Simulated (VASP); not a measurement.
## Ta2B2C3: single point with PBE

The system is Ta2B2C3.

```
Ta B C
1.0
     4.55691    0.00000    0.00000
    -2.27846    3.94640    0.00000
     0.00000    0.00000    4.40217
Ta B C
2 2 3
Direct
  0.00000 0.00000 0.50000
  0.66667 0.33333 0.50000
  0.66667 0.33333 0.00000
  0.33333 0.66667 0.00000
  0.12235 0.87765 0.00000
  0.12235 0.24469 0.00000
  0.75531 0.87765 0.00000
```

The cell was generated, and may not be a known phase.

```json
{"Program": "VASP 6.6.1", "Task": "single point", "Functional": "PBE", "Potentials or basis": "VASP PAW PBE potentials, release 64 (Ta_pv, B, C)", "Cutoff": "600 eV", "k mesh": "4 × 4 × 4", "Occupations": "gaussian, width 0.2 eV", "Spin": "no spin polarisation", "Dipole correction": "no", "Further INCAR settings": "ALGO = Normal; EDIFF = 1e-06; NBANDS = 29"}
```

```yaml
Pressure: 0.0 GPa
Largest_force: 0.025 eV/Å
Band_gap_on_the_k_mesh: zero (bands 20 and 21 overlap by 1.28 eV)
```

Forces on the atoms (eV/Å):
```
Ta   0.000  0.000  0.000
Ta   0.000  0.000  0.000
B    0.000  0.000  0.000
B    0.000  0.000  0.000
C    0.021 -0.012  0.000
C    0.000  0.025  0.000
C   -0.021 -0.012  0.000
```

Stress tensor (GPa, compression positive):
```
-0.19  0.00  0.00
 0.00 -0.19  0.00
 0.00  0.00  0.45
```

Levels at points of the mesh, in eV from the Fermi level:
| k point | band 17 | band 18 | band 19 | band 20 | band 21 | band 22 | band 23 | band 24 |
| --- | --- | --- | --- | --- | --- | --- | --- | --- |
| (0.00, 0.00, 0.00) | -2.88 | 0.67 | 0.67 | 0.78 | 0.78 | 1.19 | 1.19 | 1.47 |
| (0.50, 0.00, 0.00) | -1.51 | -1.43 | -0.53 | -0.11 | 0.83 | 0.91 | 2.10 | 2.11 |
| (0.00, 0.00, 0.50) | -1.63 | -1.63 | 0.66 | 0.66 | 1.06 | 1.06 | 1.89 | 1.96 |
| (0.50, 0.00, 0.50) | -1.47 | -1.39 | -1.06 | -0.86 | -0.51 | -0.03 | 1.00 | 1.87 |

It took 46 s on 1 thread of Intel Xeon 8481C, with other jobs on the host, peak memory 0.22 GiB.

Caveat: the k points lie up to 0.40 Å⁻¹ apart, too coarse for converged energies and pressures of a metal; spin-orbit coupling is left out, which moves the levels of the heavy elements.
